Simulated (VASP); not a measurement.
# Co2Si (P-3m1) in VASP: single point with PBEsol

Aim: the single point of Co2Si with PBEsol.

Program: VASP 6.6.1. These are calculated values, not measurements. Logs are shortened: lines on timing, memory, paths and dates and some standing lists are left out, and cuts for length are marked.

### Step 1. The cell of the first run

Symmetry: P-3m1, No. 164, trigonal system. Conventional cell: a = 3.800 Å, b = 3.800 Å, c = 4.674 Å, α = 90.00°, β = 90.00°, γ = 120.00°. Co (site symmetry -3m) has 8 Co at 2.34 to 2.35 Å and 6 Si at 2.66 Å within 3.1 Å. Co (site symmetry -3m) has 8 Co at 2.34 to 2.66 Å and 6 Si at 2.35 Å within 3.1 Å. Co (site symmetry 3m) has 5 Si at 2.29 to 2.35 Å and 9 Co at 2.35 to 2.75 Å within 3.0 Å. Within 3.0 Å of Si (site symmetry 3m) lie 11 Co at 2.29 to 2.66 Å and 3 Si at 2.76 Å.

### Step 2. Single point, PBEsol, collinear spin, ferromagnetic start

INCAR

```
  PREC = Accurate
  ENCUT = 600
  EDIFF = 1E-6
  ISMEAR = 0
  SIGMA = 0.1
  LREAL = F
  LASPH = T
  NELM = 200
  ALGO = Normal
  ISIF = 2
  LWAVE = F
  LCHARG = F
  ISPIN = 2
  MAGMOM = 3 3 3 3 0 0
  LORBIT = 11
  LMAXMIX = 4
  GGA = PS
  NBANDS = 35
  GGA_COMPAT = F
```

KPOINTS

```
Automatic mesh
0
Gamma
  6 6 4
```

POSCAR

```
Co2Si
1.0
    3.8001565340      0.0000000000      0.0000000000
   -1.9000782670      3.2910320968      0.0000000000
    0.0000000000      0.0000000000      4.6735327132
Co Si
4 2
Direct
    0.0000000000      0.0000000000      0.0000000000
    0.0000000000      0.0000000000      0.5000000000
    0.3333333333      0.6666666667      0.8226993555
    0.6666666667      0.3333333333      0.1773006445
    0.3333333333      0.6666666667      0.3202885719
    0.6666666667      0.3333333333      0.6797114281
```

Potentials or basis: VASP PAW PBE potentials, release 64 (Co, Si).

Started as:

```console
$ cat potpaw_PBE.64/Co/POTCAR potpaw_PBE.64/Si/POTCAR > POTCAR
$ mpirun -np 1 vasp_std > vasp.out
```

OUTCAR:

```text
PREC = Accurate
   ENCUT = 600
   EDIFF = 1E-6
   ISMEAR = 0
   LREAL = F
   LASPH = T
   NELM = 200
   ISIF = 2
   ISPIN = 2
   LORBIT = 11
   GGA = PS

 ion  position               nearest neighbor table
   1  0.000  0.000  0.000-   2 2.34   2 2.34   4 2.35   3 2.35   3 2.35   4 2.35   4 2.35   3 2.35
                             6 2.66   5 2.66   6 2.66   5 2.66   6 2.66   5 2.66
   2  0.000  0.000  0.500-   1 2.34   1 2.34   6 2.35   5 2.35   5 2.35   6 2.35   6 2.35   5 2.35
                             4 2.66   3 2.66   3 2.66   4 2.66   3 2.66   4 2.66
   3  0.333  0.667  0.823-   6 2.29   6 2.29   6 2.29   5 2.33   1 2.35   1 2.35   1 2.35   5 2.35
                             2 2.66   2 2.66   2 2.66   4 2.75   4 2.75   4 2.75
   4  0.667  0.333  0.177-   5 2.29   5 2.29   5 2.29   6 2.33   1 2.35   1 2.35   1 2.35   6 2.35
                             2 2.66   2 2.66   2 2.66   3 2.75   3 2.75   3 2.75
   5  0.333  0.667  0.320-   4 2.29   4 2.29   4 2.29   3 2.33   3 2.35   2 2.35   2 2.35   2 2.35
                             1 2.66   1 2.66   1 2.66   6 2.76   6 2.76   6 2.76
   6  0.667  0.333  0.680-   3 2.29   3 2.29   3 2.29   4 2.33   4 2.35   2 2.35   2 2.35   2 2.35
                             1 2.66   1 2.66   1 2.66   5 2.76   5 2.76   5 2.76

  LATTYP: Found a hexagonal cell.
 ALAT       =     3.8001565340
 C/A-ratio  =     1.2298263694

  Lattice vectors:

 A1 = (   3.8001565340,   0.0000000000,   0.0000000000)
 A2 = (  -1.9000782670,   3.2910320968,   0.0000000000)
 A3 = (   0.0000000000,   0.0000000000,   4.6735327132)

Analysis of symmetry for initial positions (statically):
=====================================================================
 Subroutine PRICEL returns:
 Original cell was already a primitive cell.

 Routine SETGRP: Setting up the symmetry group for a
 hexagonal supercell.

 Subroutine GETGRP returns: Found 12 space group operations
 (whereof 12 operations were pure point group operations)
 out of a pool of 24 trial point group operations.

The static configuration has the point symmetry D_3d.

Analysis of symmetry for dynamics (positions and initial velocities):
=====================================================================
 Subroutine PRICEL returns:
 Original cell was already a primitive cell.

 Routine SETGRP: Setting up the symmetry group for a
 hexagonal supercell.

 Subroutine GETGRP returns: Found 12 space group operations
 (whereof 12 operations were pure point group operations)
 out of a pool of 24 trial point group operations.

The dynamic configuration has the point symmetry D_3d.

Analysis of structural, dynamic, and magnetic symmetry:
=====================================================================
 Subroutine PRICEL returns:
 Original cell was already a primitive cell.

 Routine SETGRP: Setting up the symmetry group for a
 hexagonal supercell.

 Subroutine GETGRP returns: Found 12 space group operations
 (whereof 12 operations were pure point group operations)
 out of a pool of 24 trial point group operations.

The overall configuration has the point symmetry D_3d.

 Subroutine INISYM returns: Found 12 space group operations
 (whereof 12 operations are pure point group operations),
 and found     1 'primitive' translations

----------------------------------------------------------------------------------------

                                     Primitive cell

  volume of cell :      58.4492

  direct lattice vectors                    reciprocal lattice vectors
     3.800156534  0.000000000  0.000000000     0.263147055  0.151928023  0.000000000
    -1.900078267  3.291032097  0.000000000     0.000000000  0.303856046  0.000000000
     0.000000000  0.000000000  4.673532713     0.000000000  0.000000000  0.213970900

  length of vectors
     3.800156534  3.800156534  4.673532713     0.303856046  0.303856046  0.213970900

  position of ions in fractional coordinates (direct lattice)
     0.000000000  0.000000000  0.000000000
     0.000000000  0.000000000  0.500000000
     0.333333333  0.666666667  0.822699355
     0.666666667  0.333333333  0.177300645
     0.333333333  0.666666667  0.320288572
     0.666666667  0.333333333  0.679711428

[... 59 lines left out ...]
  0.333333  0.166667  0.500000     12.000000
  0.333333  0.333333  0.500000      2.000000
   k-points           NKPTS =     24   k-points in BZ     NKDIM =     24   number of bands    NBANDS=     35
   number of dos      NEDOS =    301   number of ions     NIONS =      6
   total plane-waves  NPLWV =  36000
   dimension x,y,z NGX =    30 NGY =   30 NGZ =   40
   dimension x,y,z NGXF=    60 NGYF=   60 NGZF=   80
   ions per type =               4   2
   NGX,Y,Z   is equivalent  to a cutoff of  13.12, 13.12, 14.23 a.u.
   NGXF,Y,Z  is equivalent  to a cutoff of  26.25, 26.25, 28.46 a.u.
 SYSTEM =  unknown system
   PREC   = accura    normal or accurate (medium, high low for compatibility)
   ISTART =      0    job   : 0-new  1-cont  2-samecut
   ICHARG =      2    charge: 1-file 2-atom 10-const
   ISPIN  =      2    spin polarized calculation?
   LNONCOLLINEAR =      F non collinear calculations
   LSORBIT =      F    spin-orbit coupling
   LASPH  =      T    aspherical Exc in radial PAW
   ENCUT  =  600.0 eV  44.10 Ry    6.64 a.u.   7.59  7.59  9.33*2*pi/ulx,y,z
   NELM   =    200;   NELMIN=  2; NELMDL= -5     # of ELM steps
   EDIFF  = 0.1E-05   stopping-criterion for ELM
   LREAL  =      F    real-space projection
   EDIFFG = 0.1E-04   stopping-criterion for IOM
   NSW    =      0    number of steps for IOM
   IBRION =     -1    ionic relax: 0-MD 1-quasi-New 2-CG
   NFREE  =      0    steps in history (QN), initial steepest desc. (CG)
   ISIF   =      2    stress and relaxation
   ISYM   =      2    0-nonsym 1-usesym 2-fastsym
   POTIM  = 0.5000    time-step for ionic-motion
   TEBEG  =    0.0;   TEEND  =   0.0 temperature during run
   PSTRESS=    0.0 pullay stress
   NELECT =      44.0000    total number of electrons
   NUPDOWN=      -1.0000    fix difference up-down
   EMIN   =  10.00;   EMAX   =-10.00  energy-range for DOS
   EFERMI =   0.00;   METHOD = LEGACY
   ISMEAR =     0;   SIGMA  =   0.10  broadening in eV -4-tet -1-fermi 0-gaus
   EFERMI_NEDOS =   21; number of points for ismear=-14 and -15
   IALGO  =     38    algorithm
   IMIX   =      4    mixing-type and parameters
     AMIX     =   0.40;   BMIX     =  1.00
     AMIX_MAG =   1.60;   BMIX_MAG =  1.00
  volume/ion in A,a.u.               =       9.74        65.74
  Fermi-wavevector in a.u.,A,eV,Ry     =   1.489245  2.814265 30.175682  2.217850
  Thomas-Fermi vector in A             =   2.602178
   LORBIT       =     11    0 simple, 1 ext, 2 COOP (PROOUT), +10 PAW based schemes
   GGA     = PS    functional components
   LHFCALC =     F    Hartree Fock is set to
   AEXX    =    0.0000 exact exchange contribution
   IVDW    =     0    specifies the selected vdW correction
   LEPSILON=     F    determine dielectric tensor
   LRPA    =     F    only Hartree local field effects (RPA)
 spin polarized calculation
 Gauss-broadening in eV      SIGMA  =   0.10
  energy-cutoff  :      600.00
  volume of cell :       58.45
 maximum number of plane-waves:      2010
   NGX = 15   NGY = 15   NGZ = 19

 number of electron      44.0000000 magnetization      12.0000000

 number of electron      44.0000008 magnetization       3.1278727

 Free energy of the ion-electron system (eV)
  ---------------------------------------------------
  ext. energy  EPLUGINS =         0.00000000
  ---------------------------------------------------
  free energy    TOTEN  =       -44.78613796 eV

  energy without entropy =      -44.75064194  energy(sigma->0) =      -44.76838995

 E-fermi :  13.3637     XC(G=0): -13.7786

 val. band max:       13.3621497880   @ k =   0.5000  -0.0000   0.0000
 cond. band min:      13.3711766646   @ k =   0.0000   0.0000   0.2500
 fundamental gap:      0.0090268766
 Fermi energy:        13.3637489529

 spin component 1

 k-point     1 :       0.0000    0.0000    0.0000
  band No.  band energies     occupation
      1      -0.3068      1.00000
      2       5.2242      1.00000
      3       6.2664      1.00000
      4       7.6405      1.00000
      5       7.6405      1.00000
      6       8.5526      1.00000
[... 877 lines left out ...]
     33      21.6008      0.00000
     34      22.1092      0.00000
 Fermi energy:        13.3637489529

 spin component 2

 k-point     1 :       0.0000    0.0000    0.0000
  band No.  band energies     occupation
      1      -0.2998      1.00000
      2       5.2822      1.00000
      3       6.3655      1.00000
      4       7.9040      1.00000
      5       7.9040      1.00000
      6       9.1962      1.00000
[... 877 lines left out ...]
     33      21.8000      0.00000
     34      22.1983      0.00000
 [bands above 34 left out]

------------------------ aborting loop because EDIFF is reached ----------------------------------------

  FORCE on cell =-STRESS in cart. coord.  units (eV):
  Direction    XX          YY          ZZ          XY          YZ          ZX
  --------------------------------------------------------------------------------------
  -------------------------------------------------------------------------------------
  Total        5.9506674      5.9506674      6.5308389      0.0000000      0.0000000      0.0000000
  in kB      163.1163037    163.1163037    179.0196338      0.0000000      0.0000000      0.0000000
  external PRESSURE =     168.4174137 kB  Pullay stress =       0.0000000 kB

 VOLUME and BASIS-vectors are now :
 -----------------------------------------------------------------------------
  energy-cutoff  :      600.00
  volume of cell :       58.45
      direct lattice vectors                 reciprocal lattice vectors
     3.800156534  0.000000000  0.000000000     0.263147055  0.151928023  0.000000000
    -1.900078267  3.291032097  0.000000000     0.000000000  0.303856046  0.000000000
     0.000000000  0.000000000  4.673532713     0.000000000  0.000000000  0.213970900

 POSITION                                       TOTAL-FORCE (eV/Angst)
 -----------------------------------------------------------------------------------
      0.00000      0.00000      0.00000         0.000000      0.000000      0.000000
      0.00000      0.00000      2.33677         0.000000      0.000000      0.000000
     -0.00000      2.19402      3.84491        -0.000000      0.000000     -0.700992
      1.90008      1.09701      0.82862        -0.000000      0.000000      0.700992
     -0.00000      2.19402      1.49688        -0.000000     -0.000000     -0.527019
      1.90008      1.09701      3.17665         0.000000      0.000000      0.527019
 -----------------------------------------------------------------------------------
    total drift:                               -0.000000      0.000000      0.000000

  FREE ENERGIE OF THE ION-ELECTRON SYSTEM (eV)
  ---------------------------------------------------
  free  energy   TOTEN  =       -44.7861379614 eV

  energy  without entropy=      -44.7506419360  energy(sigma->0) =      -44.76838995

 total charge

# of ion       s       p       d       tot
------------------------------------------
    1        0.490   0.624   7.485   8.599
    2        0.482   0.677   7.573   8.732
    3        0.497   0.676   7.582   8.755
    4        0.497   0.676   7.582   8.755
    5        0.716   0.931   0.000   1.647
    6        0.716   0.931   0.000   1.647
--------------------------------------------------
tot          3.398   4.514  30.222  38.134

 magnetization (x)

# of ion       s       p       d       tot
------------------------------------------
    1       -0.001  -0.001   0.958   0.956
    2        0.005  -0.010   0.742   0.738
    3        0.007  -0.006   0.751   0.752
    4        0.007  -0.006   0.751   0.752
    5       -0.004  -0.006   0.000  -0.010
    6       -0.004  -0.006   0.000  -0.010
--------------------------------------------------
tot          0.009  -0.034   3.204   3.179
```

It took 3.9 min on 1 thread of Oxide Virtual Turin-like, shared host; peak memory 0.22 GiB.

Results:

- Free energy: -44.7861 eV
- Pressure: 16.8 GPa
- Largest force: 0.701 eV/Å
- Net moment: 3.13 μB per cell
- Site moments: Co +0.96, +0.74, +0.75 (each value once); Si -0.01 μB
- Valence electrons inside the program's atomic spheres: Co 8.60, 8.73, 8.76 (each value once); Si 1.65

Forces on the atoms (eV/Å):
```
Co   0.000  0.000  0.000
Co   0.000  0.000  0.000
Co   0.000  0.000 -0.701
Co   0.000  0.000  0.701
Si   0.000  0.000 -0.527
Si   0.000  0.000  0.527
```

Stress tensor (GPa, compression positive):
```
16.31  0.00  0.00
 0.00 16.31  0.00
 0.00  0.00 17.90
```

Levels at points of the mesh, in eV from the Fermi level:
Spin up:
```csv
k point,band 19,band 20,band 21,band 22,band 23,band 24,band 25,band 26,band 27,band 28
"(0.00, 0.00, 0.00)",-0.82,-0.82,-0.74,-0.74,0.69,2.41,2.43,2.43,3.20,3.20
"(0.50, 0.00, 0.00)",-1.19,-1.07,-1.00,-0.84,-0.81,-0.47,0.61,1.04,2.75,3.88
"(0.00, 0.00, 0.50)",-1.00,-1.00,-0.83,-0.83,1.71,2.99,2.99,3.33,3.33,3.75
"(0.50, 0.00, 0.50)",-1.44,-1.36,-1.14,-0.86,-0.64,-0.51,1.13,1.19,2.55,4.52
```
Spin down:
```tsv
k point	band 16	band 17	band 18	band 19	band 20	band 21	band 22	band 23	band 24	band 25
(0.00, 0.00, 0.00)	-1.18	-1.10	-1.10	0.04	0.04	0.25	0.25	1.54	2.53	2.81
(0.50, 0.00, 0.00)	-1.79	-1.66	-1.55	-0.46	0.00	0.00	0.04	0.18	0.44	1.27
(0.00, 0.00, 0.50)	-1.50	-0.99	-0.99	-0.03	-0.03	0.11	0.11	1.81	3.24	3.24
(0.50, 0.00, 0.50)	-1.64	-1.61	-0.91	-0.84	-0.37	-0.12	-0.07	0.25	0.50	1.80
```

Caveat: the cell stands under pressure; the PAW data sets were made with another functional, which shifts forces and pressure a little.
